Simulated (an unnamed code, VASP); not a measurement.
**Two plane-wave programs on TeAs2**

```
Te As
1.0
    -3.55645    3.55645    2.94052
     3.55645   -3.55645    2.94052
     3.55645    3.55645   -2.94052
Te As
2 4
Direct
  0.00729 0.99843 0.00186
  0.74631 0.24472 0.49272
  0.86113 0.61152 0.24022
  0.37722 0.61758 0.75359
  0.36781 0.11808 0.74555
  0.39102 0.63229 0.24371
```

Change from the starting cell: atoms moved at random, drawn with an rms of 0.05 Å.

Alike in both runs: task single point; functional PBE; k mesh 6 × 6 × 6; occupations fermi-dirac, width 0.05 eV; no spin polarisation.

|  | VASP | unnamed code |
| --- | --- | --- |
| version | VASP 6.6.1 | unnamed code |
| potentials or method | VASP PAW PBE potentials, release 64 (Te, As) | unnamed-code PAW |
| plane-wave cutoff (eV) | 520 | 420 |
| valence electrons in the cell | 32 | 92 |

The unnamed code gave:

* gap on the k mesh at the Fermi level (eV): none
* pressure (GPa): -0.5
* traceless stress, the component that is largest in VASP (GPa): -0.40
* rms of the force components (eV/Å): 0.168

**Question.** Which values does VASP return?

**Answer.** gap on the k mesh at the Fermi level (eV): none; pressure (GPa): -0.5; traceless stress, the component that is largest in VASP (GPa): -0.41; rms of the force components (eV/Å): 0.165.

Atom by atom the forces differ by 0.004 eV/Å (rms over components). A gap of «none» marks a metal or a gap that the smearing closes. VASP's potentials hold 32 valence electrons a cell and the unnamed code's 92, so a difference there can come from the potentials and not from the codes.

Spin-orbit coupling is off throughout.

Cost of the runs:

|  | VASP | unnamed code |
| --- | --- | --- |
| wall time | not given | 73 s |
| run on | 1 core | 2 threads |
| processor | Intel Xeon Platinum 8375C (Ice Lake) | Intel Xeon at 2.5 GHz (Skylake/Cascade Lake) |
| launch command | `mpirun -np 1 vasp_std > vasp.out` | `dft run input.yaml --threads 2 --pin off --max-ram 5120MiB --backend cpu --events-out ev --progress --plain --runs-dir out` |

Each time is that of a single run on a host shared with other jobs, which can slow it. A time includes anything else that the run computed. The unnamed code was a development build. These times show the scale of the cost.
